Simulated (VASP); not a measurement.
Write the native input for VASP 6.6.1 that does the following.

| Property | Result |
| --- | --- |
| Task | single point |
| Functional | r2SCAN |
| Potentials or basis | VASP PAW PBE potentials, release 64 (Ga_d, N, H) |
| Cutoff | 580 eV |
| k mesh | 1 × 1 × 1, shifted |
| Occupations | fermi-dirac, width 0.01 eV |
| Spin | collinear spin |
| Fixed moment | 1 μB |
| Dipole correction | no |
| Further INCAR settings | LREAL = Auto; ALGO = Normal; EDIFF = 1e-06; NBANDS = 170 |

System: Ga16HN16 (a cell with a defect).

```
CELL_PARAMETERS angstrom
6.43724 0.00000 0.00000
-3.21862 5.57482 0.00000
0.00000 0.00000 10.48707
ATOMIC_POSITIONS crystal
Ga 0.33297 0.16640 0.25004
Ga 0.16407 0.33469 0.49975
Ga 0.33373 0.16611 0.74797
Ga 0.16369 0.33249 0.99926
Ga 0.33238 0.66656 0.25185
Ga 0.16416 0.83479 0.49967
Ga 0.33306 0.66584 0.74996
Ga 0.16330 0.83559 0.99876
Ga 0.83225 0.16651 0.25028
Ga 0.66411 0.33478 0.49901
Ga 0.83277 0.16614 0.74830
Ga 0.66457 0.33430 0.99885
Ga 0.83237 0.66575 0.25005
Ga 0.66430 0.83489 0.49977
Ga 0.83276 0.66508 0.74796
Ga 0.66660 0.83533 0.99923
N 0.33105 0.16782 0.43846
N 0.16720 0.33663 0.19062
N 0.33554 0.16957 0.93553
N 0.16628 0.33314 0.68813
N 0.33123 0.66783 0.43959
N 0.16701 0.83192 0.18997
N 0.33159 0.66753 0.93901
N 0.16633 0.83273 0.68797
N 0.83113 0.16788 0.43866
N 0.66565 0.33329 0.18808
N 0.82978 0.16938 0.93620
N 0.66620 0.33277 0.68676
N 0.83124 0.66798 0.43849
N 0.66244 0.83182 0.19062
N 0.82943 0.66343 0.93551
N 0.66594 0.83277 0.68816
H 0.99869 0.00028 0.07847
```

The input as run:

POSCAR

```
Ga16HN16
1.0
    6.4372426918      0.0000000000      0.0000000000
   -3.2186213459      5.5748157015      0.0000000000
    0.0000000000      0.0000000000     10.4870679887
Ga N H
16 16 1
Direct
    0.3329707612      0.1663977791      0.2500366907
    0.1640744659      0.3346885695      0.4997536767
    0.3337287321      0.1661088416      0.7479688514
    0.1636909233      0.3324909173      0.9992609258
    0.3323787852      0.6665596596      0.2518545066
    0.1641642017      0.8347925358      0.4996670126
    0.3330565322      0.6658403164      0.7499592256
    0.1633041576      0.8355852018      0.9987574590
    0.8322509466      0.1665126572      0.2502782767
    0.6641071713      0.3347812501      0.4990098747
    0.8327702507      0.1661442154      0.7483042860
    0.6645673624      0.3343003523      0.9988462913
    0.8323665510      0.6657538706      0.2500523379
    0.6642990341      0.8348930709      0.4997682415
    0.8327586865      0.6650785263      0.7479597161
    0.6665997578      0.8353292764      0.9992310889
    0.3310466122      0.1678151847      0.4384615512
    0.1671961731      0.3366288361      0.1906187308
    0.3355360604      0.1695728273      0.9355342175
    0.1662785953      0.3331405703      0.6881340637
    0.3312323521      0.6678344419      0.4395929752
    0.1670066421      0.8319214825      0.1899736542
    0.3315927835      0.6675324380      0.9390100568
    0.1663288601      0.8327325429      0.6879700662
    0.8311328941      0.1678833603      0.4386586624
    0.6656500637      0.3332873644      0.1880806556
    0.8297771385      0.1693772821      0.9362019620
    0.6661969490      0.3327716042      0.6867602330
    0.8312350011      0.6679800168      0.4384859197
    0.6624431177      0.8318171866      0.1906175449
    0.8294272099      0.6634278894      0.9355145180
    0.6659447436      0.8327659405      0.6881572112
   -0.0013115166      0.0002787668      0.0784667436
```

INCAR.step1

```
SYSTEM = Ga16HN16
  PREC = Accurate
  ENCUT = 580
  ISMEAR = -1
  SIGMA = 0.01
  LREAL = Auto
  LASPH = .TRUE.
  NELM = 200
  ISPIN = 2
  MAGMOM = 0 0 0 0 0.01 0 0 0 0 0 0 0 0 0 0 0 0 0.07 0.07 0 0.01 0.05 0.01 0 0 0 0.05 0.01 0 0.07 0.07 0 0.55
  NUPDOWN = 1.0
  NBANDS = 170
  GGA = PE
  ALGO = Normal
  EDIFF = 1E-5
  LWAVE = .TRUE.
  LCHARG = .FALSE.
  GGA_COMPAT = .FALSE.
```

INCAR.step2

```
SYSTEM = Ga16HN16
  PREC = Accurate
  ENCUT = 580
  EDIFF = 1E-6
  ISMEAR = -1
  SIGMA = 0.01
  LREAL = Auto
  LASPH = .TRUE.
  NELM = 200
  ALGO = Normal
  ISIF = 2
  LWAVE = .FALSE.
  LCHARG = .TRUE.
  ISPIN = 2
  MAGMOM = 0 0 0 0 0.01 0 0 0 0 0 0 0 0 0 0 0 0 0.07 0.07 0 0.01 0.05 0.01 0 0 0 0.05 0.01 0 0.07 0.07 0 0.55
  LORBIT = 11
  NUPDOWN = 1.0
  METAGGA = R2SCAN
  LMIXTAU = .TRUE.
  LELF = .TRUE.
  LVHAR = .TRUE.
  NBANDS = 170
  ISTART = 1
  GGA_COMPAT = .FALSE.
```

KPOINTS

```
Automatic mesh
0
Gamma
  1 1 1
  0.25 0.25 0.25
```

Potentials or basis: VASP PAW PBE potentials, release 64 (Ga_d, N, H).

Launch:

```console
$ cat potpaw_PBE.64/Ga_d/POTCAR potpaw_PBE.64/N/POTCAR potpaw_PBE.64/H/POTCAR > POTCAR
$ cp INCAR.step1 INCAR
$ mpirun -np 1 vasp_std > vasp.out
$ cp INCAR.step2 INCAR
$ mpirun -np 1 vasp_std > vasp.out
```

Results of the run:

```yaml
Pressure: -4.7 GPa
Largest_force: 0.131 eV/Å
Net_moment: 1.00 μB per cell
Site_moments: Ga -0.00, +0.00, +0.04 (each value once); N -0.00, +0.05, +0.06, +0.00, +0.01 (each value once); H +0.31 μB
Valence_electrons_inside_the_program's_atomic_spheres: Ga 11.77, 11.78, 11.75, 11.81, 11.79 (each value once); N 3.75, 3.74, 3.73 (each value once); H 0.49
```

Caveat: the k points lie up to 0.56 Å⁻¹ apart; the PAW data sets were made with another functional, which shifts forces and pressure a little; the total moment is fixed, so each spin has its own Fermi level and the state may be an excited one.

Wall time 71 min on 1 thread of Intel(R) Xeon(R) 6975P-C (Granite Rapids), with other jobs on the host, peak memory 1.2 GiB.
